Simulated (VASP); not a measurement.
# Ni (Fm-3m) in VASP: single point with PBE

Aim: the single point of Ni with PBE.

All numbers are computed with VASP 6.6.1; they aren't measurements. Logs are shortened: lines on timing, memory, paths and dates and some standing lists are left out, and cuts for length are marked.

### 1 The cell of the first run

It takes space group Fm-3m (No. 225, cubic). The conventional cell has a = 3.524 Å, b = 3.524 Å, c = 3.524 Å, α = 90.00°, β = 90.00°, γ = 90.00°. Within 3.3 Å of Ni (site symmetry m-3m) lie 12 Ni at 2.49 Å.

### 2 Single point, PBE

The input, INCAR:

```
SYSTEM = Ni
PREC = Accurate ; ENCUT = 600
EDIFF = 1E-6 ; ISMEAR = 0
SIGMA = 0.1 ; LREAL = .FALSE.
LASPH = .TRUE. ; NELM = 120
ALGO = Normal ; ISIF = 2
LWAVE = .FALSE. ; LCHARG = .TRUE.
GGA = PE ; LELF = .TRUE.
LVHAR = .TRUE. ; NBANDS = 11
GGA_COMPAT = .FALSE.
```

The input, KPOINTS:

```
Automatic mesh
0
G
  8 8 8
  0 0 0
```

The input, POSCAR:

```
Ni
1.0
    0.0000000000      1.7619350000      1.7619350000
    1.7619350000      0.0000000000      1.7619350000
    1.7619350000      1.7619350000      0.0000000000
Ni
1
Direct
    0.0000000000      0.0000000000      0.0000000000
```

Potentials or basis: VASP PAW PBE potentials, release 64 (Ni).

Started as:

```sh
$ cat potpaw_PBE.64/Ni/POTCAR > POTCAR
$ mpirun -np 1 vasp_std > vasp.out
```

OUTCAR:

```text
SYSTEM = Ni
   PREC = Accurate
   ENCUT = 600
   EDIFF = 1E-6
   ISMEAR = 0
   LREAL = .FALSE.
   LASPH = .TRUE.
   NELM = 120
   ISIF = 2
   GGA = PE

 ion  position               nearest neighbor table
   1  0.000  0.000  0.000-

  LATTYP: Found a face centered cubic cell.
 ALAT       =     3.5238700000

  Lattice vectors:

 A1 = (   0.0000000000,   1.7619350000,   1.7619350000)
 A2 = (   1.7619350000,   0.0000000000,   1.7619350000)
 A3 = (   1.7619350000,   1.7619350000,   0.0000000000)

Analysis of symmetry for initial positions (statically):
=====================================================================
 Subroutine PRICEL returns:
 Original cell was already a primitive cell.

 Routine SETGRP: Setting up the symmetry group for a
 face centered cubic supercell.

 Subroutine GETGRP returns: Found 48 space group operations
 (whereof 48 operations were pure point group operations)
 out of a pool of 48 trial point group operations.

The static configuration has the point symmetry O_h .

Analysis of symmetry for dynamics (positions and initial velocities):
=====================================================================
 Subroutine PRICEL returns:
 Original cell was already a primitive cell.

 Routine SETGRP: Setting up the symmetry group for a
 face centered cubic supercell.

 Subroutine GETGRP returns: Found 48 space group operations
 (whereof 48 operations were pure point group operations)
 out of a pool of 48 trial point group operations.

The dynamic configuration has the point symmetry O_h .

 Subroutine INISYM returns: Found 48 space group operations
 (whereof 48 operations are pure point group operations),
 and found     1 'primitive' translations

----------------------------------------------------------------------------------------

                                     Primitive cell

  volume of cell :      10.9396

  direct lattice vectors                    reciprocal lattice vectors
     0.000000000  1.761935000  1.761935000    -0.283778914  0.283778914  0.283778914
     1.761935000  0.000000000  1.761935000     0.283778914 -0.283778914  0.283778914
     1.761935000  1.761935000  0.000000000     0.283778914  0.283778914 -0.283778914

  length of vectors
     2.491752373  2.491752373  2.491752373     0.491519496  0.491519496  0.491519496

  position of ions in fractional coordinates (direct lattice)
     0.000000000  0.000000000  0.000000000

  ion indices of the primitive-cell ions
[... 80 lines left out ...]
   ISIF   =      2    stress and relaxation
   ISYM   =      2    0-nonsym 1-usesym 2-fastsym
   POTIM  = 0.5000    time-step for ionic-motion
   TEBEG  =    0.0;   TEEND  =   0.0 temperature during run
   PSTRESS=    0.0 pullay stress
   NELECT =      10.0000    total number of electrons
   NUPDOWN=      -1.0000    fix difference up-down
   EMIN   =  10.00;   EMAX   =-10.00  energy-range for DOS
   EFERMI =   0.00;   METHOD = LEGACY
   ISMEAR =     0;   SIGMA  =   0.10  broadening in eV -4-tet -1-fermi 0-gaus
   EFERMI_NEDOS =   21; number of points for ismear=-14 and -15
   IALGO  =     38    algorithm
   IMIX   =      4    mixing-type and parameters
     AMIX     =   0.40;   BMIX     =  1.00
     AMIX_MAG =   1.60;   BMIX_MAG =  1.00
  volume/ion in A,a.u.               =      10.94        73.82
  Fermi-wavevector in a.u.,A,eV,Ry     =   1.588821  3.002436 34.345893  2.524352
  Thomas-Fermi vector in A             =   2.687765
   LORBIT       =      0    0 simple, 1 ext, 2 COOP (PROOUT), +10 PAW based schemes
   GGA     = PE    functional components
   LHFCALC =     F    Hartree Fock is set to
   AEXX    =    0.0000 exact exchange contribution
   IVDW    =     0    specifies the selected vdW correction
   LEPSILON=     F    determine dielectric tensor
   LRPA    =     F    only Hartree local field effects (RPA)
 non-spin polarized calculation
 Gauss-broadening in eV      SIGMA  =   0.10
  energy-cutoff  :      600.00
  volume of cell :       10.94
 maximum number of plane-waves:       380
   NGX =  9   NGY =  9   NGZ =  9

 number of electron      10.0000010 magnetization

 Free energy of the ion-electron system (eV)
  ---------------------------------------------------
  ext. energy  EPLUGINS =         0.00000000
  ---------------------------------------------------
  free energy    TOTEN  =        -5.39563140 eV

  energy without entropy =       -5.37346364  energy(sigma->0) =       -5.38454752

 E-fermi :   9.1085     XC(G=0): -13.2228

 val. band max:        9.1017603552   @ k =   0.5000   0.1250   0.0000
 cond. band min:       9.1124405554   @ k =  -0.3750   0.3750   0.1250
 fundamental gap:      0.0106802002
 Fermi energy:         9.1085190943

 k-point     1 :       0.0000    0.0000    0.0000
  band No.  band energies     occupation
      1       0.3086      2.00000
      2       7.2702      2.00000
      3       7.2702      2.00000
      4       7.2702      2.00000
      5       8.3556      2.00000
      6       8.3556      2.00000
      7      32.8940      0.00000
      8      36.7846      0.00000
      9      36.7846      0.00000
     10      36.7846      0.00000
     11      39.7682      0.00000
[... 309 lines left out ...]
 k-point    24 :      -0.3750    0.2500    0.1250
  band No.  band energies     occupation
      1       5.6216      2.00000
      2       6.4312      2.00000
      3       7.1068      2.00000
      4       7.8394      2.00000
      5       9.0108      1.83322
      6      12.7653      0.00000
      7      15.5143      0.00000
      8      25.2680      0.00000
      9      26.1584      0.00000
     10      34.9328      0.00000
     11      39.0895      0.00000

 [... further k-points ...]

------------------------ aborting loop because EDIFF is reached ----------------------------------------

  FORCE on cell =-STRESS in cart. coord.  units (eV):
  Direction    XX          YY          ZZ          XY          YZ          ZX
  --------------------------------------------------------------------------------------
  -------------------------------------------------------------------------------------
  Total       -0.1139098     -0.1139098     -0.1139098      0.0000000      0.0000000      0.0000000
  in kB      -16.6829136    -16.6829136    -16.6829136      0.0000000      0.0000000      0.0000000
  external PRESSURE =     -16.6829136 kB  Pullay stress =       0.0000000 kB

 VOLUME and BASIS-vectors are now :
 -----------------------------------------------------------------------------
  energy-cutoff  :      600.00
  volume of cell :       10.94
      direct lattice vectors                 reciprocal lattice vectors
     0.000000000  1.761935000  1.761935000    -0.283778914  0.283778914  0.283778914
     1.761935000  0.000000000  1.761935000     0.283778914 -0.283778914  0.283778914
     1.761935000  1.761935000  0.000000000     0.283778914  0.283778914 -0.283778914

 POSITION                                       TOTAL-FORCE (eV/Angst)
 -----------------------------------------------------------------------------------
      0.00000      0.00000      0.00000        -0.000000      0.000000      0.000000
 -----------------------------------------------------------------------------------
    total drift:                                0.000000     -0.000000      0.000000

  FREE ENERGIE OF THE ION-ELECTRON SYSTEM (eV)
  ---------------------------------------------------
  free  energy   TOTEN  =        -5.3956314044 eV

  energy  without entropy=       -5.3734636378  energy(sigma->0) =       -5.38454752
```

It took 6.7 s on 1 thread of Intel Xeon 8481C, shared host; peak memory 0.12 GiB.

What came out:

* Free energy: -5.3956 eV
* Pressure: -1.7 GPa
* Band gap on the k mesh: zero (bands 5 and 6 overlap by 0.96 eV)

Caveat: the k points lie up to 0.39 Å⁻¹ apart, too coarse for converged energies and pressures of a metal; the run has no spin polarisation. Spin polarisation is off, so any magnetic state and its effect on volume and gap are missing.
